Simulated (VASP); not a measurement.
# Rb (Fm-3m) in VASP: further runs

The runs below take Rb through single point, relaxation of cell and atoms, with PBE.

All numbers are computed with VASP 6.6.1; they aren't measurements. Logs are shortened: lines on timing, memory, paths and dates and some standing lists are left out, and cuts for length are marked.

## (1) The cell of the first run

The structure is cubic, space group Fm-3m (No. 225). Conventional cell: a = 6.617 Å, b = 6.617 Å, c = 6.617 Å, α = 90.00°, β = 90.00°, γ = 90.00°.

This isn't the form of Rb at room conditions, which is bcc.

## (2) Single point, PBE (72.44 Å³/atom)

The input, INCAR:

```
PREC     = Accurate       # precision mode
ENCUT    = 520            # plane-wave cutoff, eV
EDIFF    = 1E-6           # SCF threshold, eV
ISMEAR   = -1             # smearing method
SIGMA    = 0.08           # smearing width, eV
LREAL    = F              # projectors in reciprocal space
LASPH    = T              # aspherical terms in the spheres
NELM     = 100            # most SCF steps
ALGO     = Normal         # electronic algorithm
ISIF     = 2              # what is computed and relaxed
LWAVE    = F              # write WAVECAR
LCHARG   = F              # write CHGCAR
GGA      = PE             # functional
NBANDS   = 10             # bands
```

The input, KPOINTS:

```
regular mesh
0
Gamma
  10 10 10
```

The input, POSCAR:

```
Rb
1.0
    0.0000000000      3.3085761927      3.3085761927
    3.3085761927      0.0000000000      3.3085761927
    3.3085761927      3.3085761927      0.0000000000
Rb
1
Direct
    0.0000000000      0.0000000000      0.0000000000
```

Potentials or basis: VASP PAW PBE potentials, release 64 (Rb_sv).

Started as:

```bash
> cat potpaw_PBE.64/Rb_sv/POTCAR > POTCAR
> mpirun -np 1 vasp_std > vasp.out
```

OUTCAR:

```text
PREC = Accurate
   ENCUT = 520
   EDIFF = 1E-6
   ISMEAR = -1
   LREAL = F
   LASPH = T
   NELM = 100
   ISIF = 2
   GGA = PE

 ion  position               nearest neighbor table
   1  0.000  0.000  0.000-

  LATTYP: Found a face centered cubic cell.
 ALAT       =     6.6171523854

  Lattice vectors:

 A1 = (   0.0000000000,   3.3085761927,   3.3085761927)
 A2 = (   3.3085761927,   0.0000000000,   3.3085761927)
 A3 = (   3.3085761927,   3.3085761927,   0.0000000000)

Analysis of symmetry for initial positions (statically):
=====================================================================
 Subroutine PRICEL returns:
 Original cell was already a primitive cell.

 Routine SETGRP: Setting up the symmetry group for a
 face centered cubic supercell.

 Subroutine GETGRP returns: Found 48 space group operations
 (whereof 48 operations were pure point group operations)
 out of a pool of 48 trial point group operations.

The static configuration has the point symmetry O_h .

Analysis of symmetry for dynamics (positions and initial velocities):
=====================================================================
 Subroutine PRICEL returns:
 Original cell was already a primitive cell.

 Routine SETGRP: Setting up the symmetry group for a
 face centered cubic supercell.

 Subroutine GETGRP returns: Found 48 space group operations
 (whereof 48 operations were pure point group operations)
 out of a pool of 48 trial point group operations.

The dynamic configuration has the point symmetry O_h .

 Subroutine INISYM returns: Found 48 space group operations
 (whereof 48 operations are pure point group operations),
 and found     1 'primitive' translations

----------------------------------------------------------------------------------------

                                     Primitive cell

  volume of cell :      72.4358

  direct lattice vectors                    reciprocal lattice vectors
     0.000000000  3.308576193  3.308576193    -0.151122408  0.151122408  0.151122408
     3.308576193  0.000000000  3.308576193     0.151122408 -0.151122408  0.151122408
     3.308576193  3.308576193  0.000000000     0.151122408  0.151122408 -0.151122408

  length of vectors
     4.679033324  4.679033324  4.679033324     0.261751688  0.261751688  0.261751688

  position of ions in fractional coordinates (direct lattice)
     0.000000000  0.000000000  0.000000000

  ion indices of the primitive-cell ions
   primitive index   ion index
                 1           1

----------------------------------------------------------------------------------------

 KPOINTS: regular mesh

Automatic generation of k-mesh.
 Grid dimensions read from file:
 generate k-points for:   10   10   10

 Generating k-lattice:

  Cartesian coordinates                     Fractional coordinates (reciprocal lattice)
    -0.015112241  0.015112241  0.015112241     0.100000000  0.000000000  0.000000000
     0.015112241 -0.015112241  0.015112241     0.000000000  0.100000000  0.000000000
     0.015112241  0.015112241 -0.015112241     0.000000000  0.000000000  0.100000000

  Length of vectors
     0.026175169  0.026175169  0.026175169

  Shift w.r.t. Gamma in fractional coordinates (k-lattice)
     0.000000000  0.000000000  0.000000000

 Subroutine IBZKPT returns following result:
 ===========================================

 Found     47 irreducible k-points:

 Following reciprocal coordinates:
            Coordinates               Weight
  0.000000  0.000000  0.000000      1.000000
  0.100000  0.000000  0.000000      8.000000
  0.200000  0.000000  0.000000      8.000000
  0.300000  0.000000  0.000000      8.000000
  0.400000  0.000000  0.000000      8.000000
  0.500000  0.000000  0.000000      4.000000
[... 16 lines left out ...]
  0.300000  0.300000  0.000000      6.000000
  0.400000  0.300000  0.000000     24.000000
 [... further k-points ...]
   k-points           NKPTS =     47   k-points in BZ     NKDIM =     47   number of bands    NBANDS=     10
   number of dos      NEDOS =    301   number of ions     NIONS =      1
   total plane-waves  NPLWV =  46656
   dimension x,y,z NGX =    36 NGY =   36 NGZ =   36
   dimension x,y,z NGXF=    72 NGYF=   72 NGZF=   72
   ions per type =               1
   NGX,Y,Z   is equivalent  to a cutoff of  12.79, 12.79, 12.79 a.u.
   NGXF,Y,Z  is equivalent  to a cutoff of  25.58, 25.58, 25.58 a.u.
 SYSTEM =  unknown system
   PREC   = accura    normal or accurate (medium, high low for compatibility)
   ISTART =      0    job   : 0-new  1-cont  2-samecut
   ICHARG =      2    charge: 1-file 2-atom 10-const
   ISPIN  =      1    spin polarized calculation?
   LNONCOLLINEAR =      F non collinear calculations
   LSORBIT =      F    spin-orbit coupling
   LASPH  =      T    aspherical Exc in radial PAW
   ENCUT  =  520.0 eV  38.22 Ry    6.18 a.u.   8.70  8.70  8.70*2*pi/ulx,y,z
   NELM   =    100;   NELMIN=  2; NELMDL= -5     # of ELM steps
   EDIFF  = 0.1E-05   stopping-criterion for ELM
   LREAL  =      F    real-space projection
   EDIFFG = 0.1E-04   stopping-criterion for IOM
   NSW    =      0    number of steps for IOM
   IBRION =     -1    ionic relax: 0-MD 1-quasi-New 2-CG
   NFREE  =      0    steps in history (QN), initial steepest desc. (CG)
   ISIF   =      2    stress and relaxation
   ISYM   =      2    0-nonsym 1-usesym 2-fastsym
   POTIM  = 0.5000    time-step for ionic-motion
   TEBEG  =    0.0;   TEEND  =   0.0 temperature during run
   PSTRESS=    0.0 pullay stress
   NELECT =       9.0000    total number of electrons
   NUPDOWN=      -1.0000    fix difference up-down
   EMIN   =  10.00;   EMAX   =-10.00  energy-range for DOS
   EFERMI =   0.00;   METHOD = LEGACY
   ISMEAR =    -1;   SIGMA  =   0.08  broadening in eV -4-tet -1-fermi 0-gaus
   EFERMI_NEDOS =   21; number of points for ismear=-14 and -15
   IALGO  =     38    algorithm
   IMIX   =      4    mixing-type and parameters
     AMIX     =   0.40;   BMIX     =  1.00
     AMIX_MAG =   1.60;   BMIX_MAG =  1.00
  volume/ion in A,a.u.               =      72.44       488.82
  Fermi-wavevector in a.u.,A,eV,Ry     =   0.816904  1.543725  9.079612  0.667333
  Thomas-Fermi vector in A             =   1.927256
   LORBIT       =      0    0 simple, 1 ext, 2 COOP (PROOUT), +10 PAW based schemes
   GGA     = PE    functional components
   LHFCALC =     F    Hartree Fock is set to
   AEXX    =    0.0000 exact exchange contribution
   IVDW    =     0    specifies the selected vdW correction
   LEPSILON=     F    determine dielectric tensor
   LRPA    =     F    only Hartree local field effects (RPA)
 non-spin polarized calculation
  energy-cutoff  :      520.00
  volume of cell :       72.44
 maximum number of plane-waves:      1980
   NGX = 17   NGY = 17   NGZ = 17

 number of electron       9.0000000 magnetization

 Free energy of the ion-electron system (eV)
  ---------------------------------------------------
  ext. energy  EPLUGINS =         0.00000000
  ---------------------------------------------------
  free energy    TOTEN  =        -0.89691991 eV

  energy without entropy =       -0.87778605  energy(sigma->0) =       -0.88735298

 E-fermi :   0.5808     XC(G=0):  -6.0482

 val. band max:        0.5732817801   @ k =   0.5000   0.3000   0.1000
 cond. band min:       0.6224467742   @ k =   0.4000   0.4000   0.0000
 fundamental gap:      0.0491649941
 Fermi energy:         0.5808057804

 k-point     1 :       0.0000    0.0000    0.0000
  band No.  band energies     occupation
      1     -28.2211      2.00000
      2     -12.2289      2.00000
      3     -12.2289      2.00000
      4     -12.2289      2.00000
      5      -1.6956      2.00000
      6       4.3691      0.00000
      7       4.3691      0.00000
      8       4.3691      0.00000
      9       5.9485      0.00000
     10       5.9485      0.00000

 k-point     2 :       0.1000    0.0000    0.0000
  band No.  band energies     occupation
      1     -28.2200      2.00000
      2     -12.2493      2.00000
      3     -12.2315      2.00000
      4     -12.2315      2.00000
      5      -1.5571      2.00000
      6       4.0341      0.00000
      7       4.4304      0.00000
      8       4.4304      0.00000
      9       5.7960      0.00000
     10       5.7960      0.00000

 k-point     3 :       0.2000    0.0000    0.0000
  band No.  band energies     occupation
      1     -28.2172      2.00000
      2     -12.3018      2.00000
      3     -12.2382      2.00000
      4     -12.2382      2.00000
      5      -1.1595      2.00000
      6       3.3637      0.00000
      7       4.4981      0.00000
      8       4.4981      0.00000
      9       5.6641      0.00000
     10       5.6641      0.00000

 k-point     4 :       0.3000    0.0000    0.0000
  band No.  band energies     occupation
      1     -28.2137      2.00000
      2     -12.3651      2.00000
      3     -12.2465      2.00000
      4     -12.2465      2.00000
      5      -0.5560      2.00000
      6       2.6416      0.00000
      7       4.3703      0.00000
      8       4.3703      0.00000
      9       5.9801      0.00000
     10       5.9801      0.00000
[... 222 lines left out ...]
 k-point    22 :      -0.2000    0.2000    0.0000
  band No.  band energies     occupation
      1     -28.2125      2.00000
      2     -12.3550      2.00000
      3     -12.2851      2.00000
      4     -12.2455      2.00000
      5      -0.3468      1.99998
      6       2.8339      0.00000
      7       3.4677      0.00000
      8       4.7535      0.00000
      9       5.2008      0.00000
     10       6.7064      0.00000

 k-point    23 :       0.3000    0.3000    0.0000
  band No.  band energies     occupation
      1     -28.2112      2.00000
      2     -12.3583      2.00000
      3     -12.2766      2.00000
      4     -12.2766      2.00000
      5      -0.2119      1.99990
      6       2.7784      0.00000
      7       3.3612      0.00000
      8       5.0151      0.00000
      9       5.0151      0.00000
     10       6.6220      0.00000

 k-point    24 :       0.4000    0.3000    0.0000
  band No.  band energies     occupation
      1     -28.2090      2.00000
      2     -12.3849      2.00000
      3     -12.2913      2.00000
      4     -12.2848      2.00000
      5       0.2913      1.94777
      6       2.5281      0.00000
      7       2.9548      0.00000
      8       5.1136      0.00000
      9       5.2969      0.00000
     10       6.9401      0.00000

 [... further k-points ...]
[... 5 lines left out ...]
  --------------------------------------------------------------------------------------
  -------------------------------------------------------------------------------------
  Total        0.4503949      0.4503949      0.4503949      0.0000000     -0.0000000      0.0000000
  in kB        9.9620933      9.9620933      9.9620933      0.0000000     -0.0000000      0.0000000
  external PRESSURE =       9.9620933 kB  Pullay stress =       0.0000000 kB

 VOLUME and BASIS-vectors are now :
 -----------------------------------------------------------------------------
  energy-cutoff  :      520.00
  volume of cell :       72.44
      direct lattice vectors                 reciprocal lattice vectors
     0.000000000  3.308576193  3.308576193    -0.151122408  0.151122408  0.151122408
     3.308576193  0.000000000  3.308576193     0.151122408 -0.151122408  0.151122408
     3.308576193  3.308576193  0.000000000     0.151122408  0.151122408 -0.151122408

 POSITION                                       TOTAL-FORCE (eV/Angst)
 -----------------------------------------------------------------------------------
      0.00000      0.00000      0.00000         0.000000      0.000000      0.000000
 -----------------------------------------------------------------------------------
    total drift:                               -0.000000      0.000000      0.000000

  FREE ENERGIE OF THE ION-ELECTRON SYSTEM (eV)
  ---------------------------------------------------
  free  energy   TOTEN  =        -0.8969199055 eV

  energy  without entropy=       -0.8777860498  energy(sigma->0) =       -0.88735298
```

Wall time 11 s (1 thread of Intel Xeon 6975P-C (Granite Rapids), shared host); peak memory 0.2 GiB.

Results:

- Free energy: -0.8969 eV
- Pressure: 1.0 GPa
- Band gap on the k mesh: zero (an odd number of electrons rules out a gap without spin polarisation)

Levels at points of the mesh, in eV from the Fermi level:
| k point | band 2 | band 3 | band 4 | band 5 | band 6 | band 7 | band 8 | band 9 |
| --- | --- | --- | --- | --- | --- | --- | --- | --- |
| (0.00, 0.00, 0.00) | -12.81 | -12.81 | -12.81 | -2.28 | 3.79 | 3.79 | 3.79 | 5.37 |
| (0.50, 0.00, 0.00) | -13.01 | -12.84 | -12.84 | 0.09 | 0.85 | 3.54 | 3.54 | 6.31 |
| (0.50, 0.50, 0.00) | -13.00 | -12.88 | -12.88 | 0.49 | 1.72 | 1.78 | 5.31 | 5.31 |

## (3) Single point, PBE

The input, INCAR:

```
SYSTEM = Rb
PREC     = Accurate       ! precision mode
ENCUT    = 520            ! plane-wave cutoff, eV
EDIFF    = 1E-6           ! SCF threshold, eV
ISMEAR   = -1             ! smearing method
SIGMA    = 0.08           ! smearing width, eV
LREAL    = .FALSE.        ! projectors in reciprocal space
LASPH    = .TRUE.         ! aspherical terms in the spheres
NELM     = 100            ! most SCF steps
ALGO     = Normal         ! electronic algorithm
ISIF     = 2              ! what is computed and relaxed
LWAVE    = .FALSE.        ! write WAVECAR
LCHARG   = .TRUE.         ! write CHGCAR
GGA      = PE             ! functional
LELF     = .TRUE.         ! ELF
LVHAR    = .TRUE.       
NBANDS   = 10             ! bands
```

The input, KPOINTS:

```
regular mesh
0
G
  10 10 10
  0 0 0
```

POSCAR is that of step 2.

Potentials or basis: VASP PAW PBE potentials, release 64 (Rb_sv).

Started as:

```bash
> cat potpaw_PBE.64/Rb_sv/POTCAR > POTCAR
> mpirun -np 1 vasp_std > vasp.out
```

It took 10 s on 1 thread of Intel Xeon 6975P-C (Granite Rapids), shared host; peak memory 0.21 GiB.

The run converged. Its results:

```yaml
Free_energy: -0.8969 eV
Pressure: 1.0 GPa
Band_gap_on_the_k_mesh: zero (an odd number of electrons rules out a gap without spin polarisation)
```

Levels at points of the mesh, in eV from the Fermi level:
| k point | band 3 | band 4 | band 5 | band 6 | band 7 | band 8 |
| --- | --- | --- | --- | --- | --- | --- |
| (0.00, 0.00, 0.00) | -12.81 | -12.81 | -2.28 | 3.79 | 3.79 | 3.79 |
| (0.50, 0.00, 0.00) | -12.84 | -12.84 | 0.09 | 0.85 | 3.54 | 3.54 |
| (0.50, 0.50, 0.00) | -12.88 | -12.88 | 0.49 | 1.72 | 1.78 | 5.31 |

## (4) Relaxation of cell and atoms, PBE, target pressure 1 GPa, at which the enthalpy is minimised

The input, INCAR:

```
SYSTEM = Rb
ALGO = Normal
EDIFF = 1E-6
EDIFFG = -0.005
ENCUT = 600
GGA = PE
IBRION = 2
ISIF = 3
ISMEAR = -1
LASPH = .True.
LCHARG = .False.
LREAL = .False.
LWAVE = .False.
NELM = 60
NSW = 60
PREC = Accurate
PSTRESS = 10.0
SIGMA = 0.08
```

The input, KPOINTS:

```
k-points
0
Gamma
  10 10 10
  0 0 0
```

POSCAR is that of step 3.

Started as:

```bash
> cat potpaw_PBE.64/Rb_sv/POTCAR > POTCAR
> mpirun -np 1 vasp_std > vasp.out
```

It took 11 s on 1 thread of Intel Xeon 6975P-C (Granite Rapids), shared host; peak memory 0.24 GiB.

The run converged. Its results:

```
Free energy             : -0.8969 eV
Pressure after relaxing : 1.0 GPa
Band gap on the k mesh  : zero (an odd number of electrons rules out a gap without spin polarisation)
```

Final structure:
```cif
data_structure
_symmetry_space_group_name_H-M 'P 1'
_symmetry_Int_Tables_number 1
_cell_length_a 4.6790
_cell_length_b 4.6790
_cell_length_c 4.6790
_cell_angle_alpha 60.000
_cell_angle_beta 60.000
_cell_angle_gamma 60.000
_cell_volume 72.44
loop_
_atom_site_label
_atom_site_type_symbol
_atom_site_fract_x
_atom_site_fract_y
_atom_site_fract_z
_atom_site_occupancy
Rb1 Rb 0.00000 0.00000 0.00000 1
```

Levels at points of the mesh, in eV from the Fermi level:
```tsv
k point	band 2	band 3	band 4	band 5	band 6	band 7	band 8
(0.00, 0.00, 0.00)	-12.81	-12.81	-12.81	-2.28	3.79	3.79	3.79
(0.50, 0.00, 0.00)	-13.01	-12.84	-12.84	0.09	0.85	3.54	3.54
(0.50, 0.50, 0.00)	-13.00	-12.88	-12.88	0.49	1.72	1.78	5.31
```

Caveat: the cell is relaxed towards a set pressure, so the run minimises the enthalpy, not the energy.

The gap in the log of VASP goes by the Fermi energy; the results here count the filled bands.